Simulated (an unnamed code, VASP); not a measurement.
Si: VASP beside the unnamed code

```
CELL_PARAMETERS angstrom
0.00000 5.43000 5.43000
5.43000 0.00000 5.43000
5.43000 5.43000 0.00000
ATOMIC_POSITIONS crystal
Si 0.99880 0.00073 0.00024
Si 0.12806 0.12239 0.12150
Si 0.00155 0.99536 0.50155
Si 0.12802 0.12245 0.62805
Si 0.00185 0.50243 0.99391
Si 0.12815 0.62849 0.12171
Si 0.00179 0.50248 0.50187
Si 0.12462 0.62610 0.62466
Si 0.50024 0.00071 0.00025
Si 0.62497 0.12508 0.12499
Si 0.50021 0.00076 0.49883
Si 0.62149 0.12243 0.62806
Si 0.50035 0.49891 0.00042
Si 0.62168 0.62847 0.12173
Si 0.49388 0.50247 0.50188
Si 0.62163 0.62853 0.62823
Si 0.87461 0.37614 0.37467
```

Alike in both runs: functional LDA; k mesh 2 × 2 × 2; occupations gaussian, width 0.05 eV; no spin polarisation.

The unnamed code relaxed the structure, and its values are those at the end. VASP's run is a single point on that final structure, the one shown.

```csv
,VASP,unnamed code
version,VASP 6.6.1,unnamed code
potentials or method,"VASP PAW LDA potentials, release 64 (Si), cutoff 520 eV","scalar-relativistic, plane waves, PAW"
valence electrons in the cell,68,68
```

|  | VASP | unnamed code | unnamed code less VASP |
| --- | --- | --- | --- |
| rms of the force components (eV/Å) | 0.011 | 0.011 | -0.0003 |

LDA's correlation is that of Perdew and Zunger in VASP and of Perdew and Wang (1992) in the unnamed code.

The k mesh is coarse, so the values compare programs but aren't converged.

Time and hardware:

|  | VASP | unnamed code |
| --- | --- | --- |
| wall time | not given | 17 s |
| run on | 1 core | 1 thread |
| processor | Intel Xeon Platinum 8259CL (Skylake/Cascade Lake) | Arm Neoverse V1 |
| launch command | `mpirun -np 1 vasp_std > vasp.out` | `dft run input.yaml --threads 1 --pin off --max-ram 3072MiB --backend cpu --events-out ev --progress --plain --runs-dir out` |

Each time is that of a single run on a host shared with other jobs, which can slow it. The unnamed code's time covers its whole relaxation, of 4 steps. The unnamed code was a development build.
